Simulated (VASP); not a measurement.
# Nd (Im-3m) in VASP: notebook

Runs on Nd. Level: PBEsol. Tasks: single point.

All numbers are computed with VASP 6.6.1; they aren't measurements. Logs are shortened: lines on timing, memory, paths and dates and some standing lists are left out, and cuts for length are marked.

### 1 The cell of the first run

The structure is cubic, space group Im-3m (No. 229). Conventional cell: a = 3.736 Å, b = 3.736 Å, c = 3.736 Å, α = 90.00°, β = 90.00°, γ = 90.00°. Within 4.3 Å of Nd (site symmetry m-3m) lie 14 Nd at 3.24 to 3.74 Å.

This isn't the form of Nd at room conditions, which is double hcp.

### 2 Single point, PBEsol, collinear spin, ferromagnetic start

File INCAR:

```
  PREC = Accurate
  ENCUT = 600
  EDIFF = 1E-6
  ISMEAR = -1
  SIGMA = 0.1
  LREAL = False
  LASPH = True
  NELM = 200
  ALGO = Normal
  ISIF = 2
  LWAVE = False
  LCHARG = False
  ISPIN = 2
  MAGMOM = 3.9
  LORBIT = 11
  LMAXMIX = 6
  GGA = PS
  NBANDS = 17
  GGA_COMPAT = False
```

File KPOINTS:

```
Automatic mesh
0
Gamma
  7 7 7
```

File POSCAR:

```
Nd
1.0
   -1.8680127553      1.8680127553      1.8680127553
    1.8680127553     -1.8680127553      1.8680127553
    1.8680127553      1.8680127553     -1.8680127553
Nd
1
Direct
   -0.0154844321     -0.0060160276     -0.0020145611
```

Potentials or basis: VASP PAW PBE potentials, release 64 (Nd).

Started as:

```
> cat potpaw_PBE.64/Nd/POTCAR > POTCAR
> mpirun -np 1 vasp_std > vasp.out
```

OUTCAR:

```text
PREC = Accurate
   ENCUT = 600
   EDIFF = 1E-6
   ISMEAR = -1
   LREAL = False
   LASPH = True
   NELM = 200
   ISIF = 2
   ISPIN = 2
   LORBIT = 11
   GGA = PS

 ion  position               nearest neighbor table
   1  0.985  0.994  0.998-

  LATTYP: Found a body centered cubic cell.
 ALAT       =     3.7360255106

  Lattice vectors:

 A1 = (  -1.8680127553,   1.8680127553,   1.8680127553)
 A2 = (   1.8680127553,  -1.8680127553,   1.8680127553)
 A3 = (   1.8680127553,   1.8680127553,  -1.8680127553)

Analysis of symmetry for initial positions (statically):
=====================================================================
 Subroutine PRICEL returns:
 Original cell was already a primitive cell.

 Routine SETGRP: Setting up the symmetry group for a
 body centered cubic supercell.

 Subroutine GETGRP returns: Found 48 space group operations
 (whereof  1 operations were pure point group operations)
 out of a pool of 48 trial point group operations.

The static configuration has the point symmetry C_1 .
 The point group associated with its full space group is O_h .

Analysis of symmetry for dynamics (positions and initial velocities):
=====================================================================
 Subroutine PRICEL returns:
 Original cell was already a primitive cell.

 Routine SETGRP: Setting up the symmetry group for a
 body centered cubic supercell.

 Subroutine GETGRP returns: Found 48 space group operations
 (whereof  1 operations were pure point group operations)
 out of a pool of 48 trial point group operations.

The dynamic configuration has the point symmetry C_1 .
 The point group associated with its full space group is O_h .

Analysis of structural, dynamic, and magnetic symmetry:
=====================================================================
 Subroutine PRICEL returns:
 Original cell was already a primitive cell.

 Routine SETGRP: Setting up the symmetry group for a
 body centered cubic supercell.

 Subroutine GETGRP returns: Found 48 space group operations
 (whereof  1 operations were pure point group operations)
 out of a pool of 48 trial point group operations.

The overall configuration has the point symmetry C_1 .
 The point group associated with its full space group is O_h .

 Subroutine INISYM returns: Found 48 space group operations
 (whereof  1 operations are pure point group operations),
 and found     1 'primitive' translations

----------------------------------------------------------------------------------------

                                     Primitive cell

  volume of cell :      26.0735

[... 101 lines left out ...]
     AMIX_MAG =   1.60;   BMIX_MAG =  1.00
  volume/ion in A,a.u.               =      26.07       175.95
  Fermi-wavevector in a.u.,A,eV,Ry     =   1.330611  2.514490 24.089452  1.770525
  Thomas-Fermi vector in A             =   2.459684
   LORBIT       =     11    0 simple, 1 ext, 2 COOP (PROOUT), +10 PAW based schemes
   GGA     = PS    functional components
   LHFCALC =     F    Hartree Fock is set to
   AEXX    =    0.0000 exact exchange contribution
   IVDW    =     0    specifies the selected vdW correction
   LEPSILON=     F    determine dielectric tensor
   LRPA    =     F    only Hartree local field effects (RPA)
 spin polarized calculation
  energy-cutoff  :      600.00
  volume of cell :       26.07
 maximum number of plane-waves:       889
 NGX is ok and might be reduce to    28

 number of electron      14.0000000 magnetization       4.0698616

 Free energy of the ion-electron system (eV)
  ---------------------------------------------------
  ext. energy  EPLUGINS =         0.00000000
  ---------------------------------------------------
  free energy    TOTEN  =        -6.83328449 eV

  energy without entropy =       -6.61563732  energy(sigma->0) =       -6.72446090

 E-fermi :   6.3752     XC(G=0): -11.3214

 val. band max:        6.3703171200   @ k =   0.1429   0.0000   0.0000
 cond. band min:       6.3794773882   @ k =   0.1429   0.1429   0.0000
 fundamental gap:      0.0091602682
 Fermi energy:         6.3751636719

 spin component 1

 k-point     1 :       0.0000    0.0000    0.0000
  band No.  band energies     occupation
      1     -31.0314      1.00000
      2     -10.9039      1.00000
      3     -10.9039      1.00000
      4     -10.9039      1.00000
      5       2.5089      1.00000
      6       6.0668      0.95621
[... 376 lines left out ...]
      3     -12.4577      1.00000
      4     -12.4577      1.00000
      5       3.6714      1.00000
      6       3.9460      1.00000
[... 9 lines left out ...]
     16      14.0571      0.00000
     17      15.2800      0.00000
 Fermi energy:         6.3751636719

 spin component 2

 k-point     1 :       0.0000    0.0000    0.0000
  band No.  band energies     occupation
      1     -29.3807      1.00000
      2      -9.5037      1.00000
      3      -9.5037      1.00000
      4      -9.5037      1.00000
      5       3.5903      1.00000
      6       7.9895      0.00000
[... 377 lines left out ...]
      4     -11.1063      1.00000
      5       4.5371      1.00000
      6       4.8261      1.00000
[... 9 lines left out ...]
     16      15.2319      0.00000
     17      16.5686      0.00000

------------------------ aborting loop because EDIFF is reached ----------------------------------------

  FORCE on cell =-STRESS in cart. coord.  units (eV):
  Direction    XX          YY          ZZ          XY          YZ          ZX
  --------------------------------------------------------------------------------------
  -------------------------------------------------------------------------------------
  Total        0.2307973      0.2307973      0.2307973      0.0000000     -0.0000000     -0.0000000
  in kB       14.1821398     14.1821398     14.1821398      0.0000000     -0.0000000     -0.0000000
  external PRESSURE =      14.1821398 kB  Pullay stress =       0.0000000 kB

 VOLUME and BASIS-vectors are now :
 -----------------------------------------------------------------------------
  energy-cutoff  :      600.00
  volume of cell :       26.07
      direct lattice vectors                 reciprocal lattice vectors
    -1.868012755  1.868012755  1.868012755     0.000000000  0.267664125  0.267664125
     1.868012755 -1.868012755  1.868012755     0.267664125  0.000000000  0.267664125
     1.868012755  1.868012755 -1.868012755     0.267664125  0.267664125  0.000000000

 POSITION                                       TOTAL-FORCE (eV/Angst)
 -----------------------------------------------------------------------------------
      1.88194      1.84656      1.83161        -0.000000     -0.000000      0.000000
 -----------------------------------------------------------------------------------
    total drift:                               -0.000002      0.000001      0.000000

  FREE ENERGIE OF THE ION-ELECTRON SYSTEM (eV)
  ---------------------------------------------------
  free  energy   TOTEN  =        -6.8332844906 eV

  energy  without entropy=       -6.6156373179  energy(sigma->0) =       -6.72446090

 total charge

# of ion       s       p       d       f       tot
--------------------------------------------------
    1        2.020   5.278   0.768   3.230  11.296

 magnetization (x)

# of ion       s       p       d       f       tot
--------------------------------------------------
    1        0.005  -0.077   0.267   3.154   3.349
```

stdout:

```text
POSCAR found type information on POSCAR Nd
 POSCAR found :  1 types and       1 ions
 scaLAPACK will be used
 -----------------------------------------------------------------------------
|                                                                             |
|                                                                             |
|     You enforced a specific xc type in the INCAR file but a different       |
|     I HOPE YOU KNOW WHAT YOU ARE DOING!                                     |
|                                                                             |
 -----------------------------------------------------------------------------

 LDA part: xc-table for (Slater+PW92), standard interpolation
 POSCAR, INCAR and KPOINTS ok, starting setup
 FFT: planning ... GRIDC
 FFT: planning ... GRID_SOFT
 FFT: planning ... GRID
 WAVECAR not read
 entering main loop
```

Run time: 43 s. Hardware: 1 thread of Intel Xeon 8481C, shared host; peak memory 0.19 GiB.

Results:

```
Free energy                                           : -6.8333 eV
Pressure                                              : 1.4 GPa
Net moment                                            : 4.07 μB per cell
Site moments                                          : Nd +3.35 μB
Valence electrons inside the program's atomic spheres : Nd 11.30
```

Caveat: the magnetic or orbital state may not be the lowest; the PAW data sets were made with another functional, which shifts forces and pressure a little; spin-orbit coupling is left out, which moves the levels of the heavy elements; semilocal functionals describe open f shells poorly, which spoils levels, moments and volumes. The state reached can hang on the start; a lower one may exist.

### 3 Single point, PBEsol, collinear spin, ferromagnetic start

This run uses another cell than the first one, of 26.27 Å³/atom.

File INCAR:

```
PREC     = Accurate       # precision mode
ENCUT    = 600            # plane-wave cutoff, eV
EDIFF    = 1E-6           # SCF threshold, eV
ISMEAR   = -1             # smearing method
SIGMA    = 0.1            # smearing width, eV
LREAL    = False          # projectors in reciprocal space
LASPH    = True           # aspherical terms in the spheres
NELM     = 200            # most SCF steps
ALGO     = Normal         # electronic algorithm
ISIF     = 2              # what is computed and relaxed
LWAVE    = False          # write WAVECAR
LCHARG   = False          # write CHGCAR
ISPIN    = 2              # spin polarisation
MAGMOM   = 3.9            # initial moments
LORBIT   = 11             # projections on sites
LMAXMIX  = 6              # l up to which the mixer works
GGA      = PS             # functional
NBANDS   = 17             # bands
GGA_COMPAT= False
```

File KPOINTS:

```
regular mesh
0
Gamma
  7 7 7
```

File POSCAR:

```
Nd
1.0
   -1.8727771712      1.8727771712      1.8727771712
    1.8727771712     -1.8727771712      1.8727771712
    1.8727771712      1.8727771712     -1.8727771712
Nd
1
Direct
   -0.0154844321     -0.0060160276     -0.0020145611
```

Potentials or basis: VASP PAW PBE potentials, release 64 (Nd).

Started as:

```
> cat potpaw_PBE.64/Nd/POTCAR > POTCAR
> mpirun -np 1 vasp_std > vasp.out
```

OUTCAR:

```text
PREC = Accurate
   ENCUT = 600
   EDIFF = 1E-6
   ISMEAR = -1
   LREAL = False
   LASPH = True
   NELM = 200
   ISIF = 2
   ISPIN = 2
   LORBIT = 11
   GGA = PS

 ion  position               nearest neighbor table
   1  0.985  0.994  0.998-

  LATTYP: Found a body centered cubic cell.
 ALAT       =     3.7455543424

  Lattice vectors:

 A1 = (  -1.8727771712,   1.8727771712,   1.8727771712)
 A2 = (   1.8727771712,  -1.8727771712,   1.8727771712)
 A3 = (   1.8727771712,   1.8727771712,  -1.8727771712)

Analysis of symmetry for initial positions (statically):
=====================================================================
 Subroutine PRICEL returns:
 Original cell was already a primitive cell.

 Routine SETGRP: Setting up the symmetry group for a
 body centered cubic supercell.

 Subroutine GETGRP returns: Found 48 space group operations
 (whereof  1 operations were pure point group operations)
 out of a pool of 48 trial point group operations.

The static configuration has the point symmetry C_1 .
 The point group associated with its full space group is O_h .

Analysis of symmetry for dynamics (positions and initial velocities):
=====================================================================
 Subroutine PRICEL returns:
 Original cell was already a primitive cell.

 Routine SETGRP: Setting up the symmetry group for a
 body centered cubic supercell.

 Subroutine GETGRP returns: Found 48 space group operations
 (whereof  1 operations were pure point group operations)
 out of a pool of 48 trial point group operations.

The dynamic configuration has the point symmetry C_1 .
 The point group associated with its full space group is O_h .

Analysis of structural, dynamic, and magnetic symmetry:
=====================================================================
 Subroutine PRICEL returns:
 Original cell was already a primitive cell.

 Routine SETGRP: Setting up the symmetry group for a
 body centered cubic supercell.

 Subroutine GETGRP returns: Found 48 space group operations
 (whereof  1 operations were pure point group operations)
[... 138 lines left out ...]
  ext. energy  EPLUGINS =         0.00000000
  ---------------------------------------------------
  free energy    TOTEN  =        -6.83493617 eV

  energy without entropy =       -6.61440044  energy(sigma->0) =       -6.72466831

 E-fermi :   6.3160     XC(G=0): -11.2824

 val. band max:        6.3101054137   @ k =   0.1429   0.0000   0.0000
 cond. band min:       6.3198191541   @ k =   0.1429   0.1429   0.0000
 fundamental gap:      0.0097137404
 Fermi energy:         6.3159697394

 spin component 1

 k-point     1 :       0.0000    0.0000    0.0000
  band No.  band energies     occupation
      1     -31.0839      1.00000
      2     -10.9852      1.00000
      3     -10.9852      1.00000
      4     -10.9852      1.00000
      5       2.4338      1.00000
      6       6.0156      0.95275
[... 376 lines left out ...]
      3     -12.5102      1.00000
      4     -12.5102      1.00000
      5       3.6415      1.00000
      6       3.9114      1.00000
[... 9 lines left out ...]
     16      13.9432      0.00000
     17      15.1364      0.00000
 Fermi energy:         6.3159697394

 spin component 2

 k-point     1 :       0.0000    0.0000    0.0000
  band No.  band energies     occupation
      1     -29.4312      1.00000
      2      -9.5846      1.00000
      3      -9.5846      1.00000
      4      -9.5846      1.00000
      5       3.5156      1.00000
      6       7.9401      0.00000
[... 377 lines left out ...]
      4     -11.1579      1.00000
      5       4.5096      1.00000
      6       4.7936      1.00000
[... 9 lines left out ...]
     16      15.1168      0.00000
     17      16.4255      0.00000

------------------------ aborting loop because EDIFF is reached ----------------------------------------

  FORCE on cell =-STRESS in cart. coord.  units (eV):
  Direction    XX          YY          ZZ          XY          YZ          ZX
  --------------------------------------------------------------------------------------
  -------------------------------------------------------------------------------------
  Total        0.1957062      0.1957062      0.1957062     -0.0000000     -0.0000000     -0.0000000
  in kB       11.9342946     11.9342946     11.9342946     -0.0000000     -0.0000000     -0.0000000
  external PRESSURE =      11.9342946 kB  Pullay stress =       0.0000000 kB

 VOLUME and BASIS-vectors are now :
 -----------------------------------------------------------------------------
  energy-cutoff  :      600.00
  volume of cell :       26.27
      direct lattice vectors                 reciprocal lattice vectors
    -1.872777171  1.872777171  1.872777171     0.000000000  0.266983178  0.266983178
     1.872777171 -1.872777171  1.872777171     0.266983178  0.000000000  0.266983178
     1.872777171  1.872777171 -1.872777171     0.266983178  0.266983178  0.000000000

 POSITION                                       TOTAL-FORCE (eV/Angst)
 -----------------------------------------------------------------------------------
      1.88674      1.85127      1.83628        -0.000000      0.000000      0.000000
 -----------------------------------------------------------------------------------
    total drift:                               -0.000005      0.000002     -0.000000

  FREE ENERGIE OF THE ION-ELECTRON SYSTEM (eV)
  ---------------------------------------------------
  free  energy   TOTEN  =        -6.8349361690 eV

  energy  without entropy=       -6.6144004440  energy(sigma->0) =       -6.72466831

 total charge

# of ion       s       p       d       f       tot
--------------------------------------------------
    1        2.020   5.280   0.761   3.231  11.291

 magnetization (x)

# of ion       s       p       d       f       tot
--------------------------------------------------
    1        0.005  -0.077   0.267   3.157   3.352
```

OSZICAR:

```text
N       E                     dE             d eps       ncg     rms          rms(c)
DAV:   1     0.897159115499E+02    0.89716E+02   -0.57993E+03  1632   0.252E+03
DAV:   2    -0.342887074477E+00   -0.90059E+02   -0.78630E+02  2083   0.264E+02
[... 10 lines left out ...]
DAV:  13    -0.683457114173E+01   -0.44005E-03   -0.14247E-03  2143   0.578E-01    0.262E-01
DAV:  14    -0.683495479890E+01   -0.38366E-03   -0.11986E-03  2184   0.490E-01    0.207E-01
DAV:  15    -0.683493830224E+01    0.16497E-04   -0.83082E-05  2111   0.109E-01    0.140E-01
DAV:  16    -0.683493494830E+01    0.33539E-05   -0.66691E-05  2028   0.146E-01    0.380E-02
DAV:  17    -0.683493474952E+01    0.19878E-06   -0.11197E-05  2015   0.671E-02    0.243E-02
DAV:  18    -0.683493641471E+01   -0.16652E-05   -0.69699E-07   734   0.196E-02    0.578E-03
DAV:  19    -0.683493616902E+01    0.24569E-06   -0.20781E-07   740   0.101E-02
   1 F= -.68349362E+01 E0= -.67246683E+01  d E =-.220536E+00  mag=     4.0770
```

stdout:

```text
POSCAR found type information on POSCAR Nd
 POSCAR found :  1 types and       1 ions
 scaLAPACK will be used
 -----------------------------------------------------------------------------
|                                                                             |
|                                                                             |
|     You enforced a specific xc type in the INCAR file but a different       |
|     I HOPE YOU KNOW WHAT YOU ARE DOING!                                     |
|                                                                             |
 -----------------------------------------------------------------------------

 LDA part: xc-table for (Slater+PW92), standard interpolation
 POSCAR, INCAR and KPOINTS ok, starting setup
 FFT: planning ... GRIDC
 FFT: planning ... GRID_SOFT
 FFT: planning ... GRID
 WAVECAR not read
 entering main loop
```

Wall time 40 s (1 thread of Intel Xeon 8481C, shared host); peak memory 0.19 GiB.

What came out:

```
Free energy                                           : -6.8349 eV
Pressure                                              : 1.2 GPa
Net moment                                            : 4.08 μB per cell
Site moments                                          : Nd +3.35 μB
Valence electrons inside the program's atomic spheres : Nd 11.29
```

Caveat: the magnetic or orbital state may not be the lowest; the PAW data sets were made with another functional, which shifts forces and pressure a little; spin-orbit coupling is left out, which moves the levels of the heavy elements; semilocal functionals describe open f shells poorly, which spoils levels, moments and volumes.
